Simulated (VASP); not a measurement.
A run of VASP 6.6.1 is set up as follows.

The input INCAR:

```
  PREC = Accurate
  ENCUT = 400
  EDIFF = 1E-6
  ISMEAR = 0
  SIGMA = 0.04
  LREAL = F
  LASPH = T
  NELM = 120
  ALGO = Normal
  ISIF = 2
  LWAVE = F
  LCHARG = F
  LDIPOL = T
  IDIPOL = 3
  DIPOL = 0.5 0.5 0.623
  GGA = CA
  NBANDS = 20
  GGA_COMPAT = F
  NELMDL = -8
```

KPOINTS

```
regular mesh
0
Gamma
  12 12 1
```

The input POSCAR:

```
MoSeS
1.0
    3.1506981807      0.0000000000      0.0000000000
   -1.5753490903      2.7285846641      0.0000000000
    0.0000000000      0.0000000000     24.3200000000
S Mo Se
1 1 1
Direct
    0.3333333333      0.6666666667      0.5577526200
    0.6666666667      0.3333333333      0.6207534569
    0.3333333333      0.6666666667      0.6907140145
```

Potentials or basis: VASP PAW LDA potentials, release 64 (S, Mo_sv, Se).

Launch:

```console
$ cat potpaw_LDA.64/S/POTCAR potpaw_LDA.64/Mo_sv/POTCAR potpaw_LDA.64/Se/POTCAR > POTCAR
$ mpirun -np 1 vasp_std > vasp.out
```

**Question.** Estimate the band gap on the k mesh.

**Answer.** 1.71 eV, indirect (least direct gap 1.88 eV).

**Question.** What does it give for the largest force?

**Answer.** 0.108 eV/Å.

Forces in eV/Å, atoms in the order of the input:
```
S    0.000  0.000  0.023
Mo   0.000  0.000 -0.108
Se   0.000  0.000  0.085
```

Run time: the LDA single point behind this (3 atoms in its input) needed 97 s on one MPI rank of Intel Xeon 6975P-C. The host was shared with other jobs, which can slow a run.
